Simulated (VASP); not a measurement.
Here is a VASP 6.6.1 calculation.

The input INCAR:

```
PREC = Accurate
ENCUT = 520
EDIFF = 1E-6
ISMEAR = 1
SIGMA = 0.15
LREAL = F
LASPH = T
NELM = 80
ALGO = Normal
ISIF = 2
LWAVE = F
LCHARG = F
GGA = PE
NBANDS = 32
```

The input KPOINTS:

```
regular mesh
0
Gamma
  4 4 3
```

File POSCAR:

```
LuB2Os2
1.0
    0.0000000000      3.8497040000      0.0000000000
    3.8497040000      0.0000000000      0.0000000000
    1.9248520000      1.9248520000     -4.4729900000
Os Lu B
2 1 2
Direct
    0.7552400628      0.2523936102      0.5087494048
    0.2437570276      0.7496107244      0.5104042263
    0.0119687596      0.0048879555     -0.0264623887
    0.3586243078      0.3527739879      0.2334977275
    0.6002203457      0.6035637196      0.7969476793
```

Potentials or basis: VASP PAW PBE potentials, release 64 (Os, Lu, B).

Launch:

```console
$ cat potpaw_PBE.64/Os/POTCAR potpaw_PBE.64/Lu/POTCAR potpaw_PBE.64/B/POTCAR > POTCAR
$ mpirun -np 1 vasp_std > vasp.out
```

What does it give for the largest force?

1.810 eV/Å.

What does it give for the pressure?

-2.2 GPa.

Stress tensor (GPa, compression positive):
```
-4.31 -0.37  0.08
-0.37 -4.80  0.48
 0.08  0.48  2.49
```

Caveat: the k points lie up to 0.47 Å⁻¹ apart; forces of over 1 eV/Å act on the atoms, so gaps and moduli don't describe the material at rest.

Run time: the PBE single point behind this (5 atoms in its input) took 76 s of wall time on one MPI rank of Intel Xeon Platinum 8259CL (Skylake/Cascade Lake). The host was shared with other jobs.
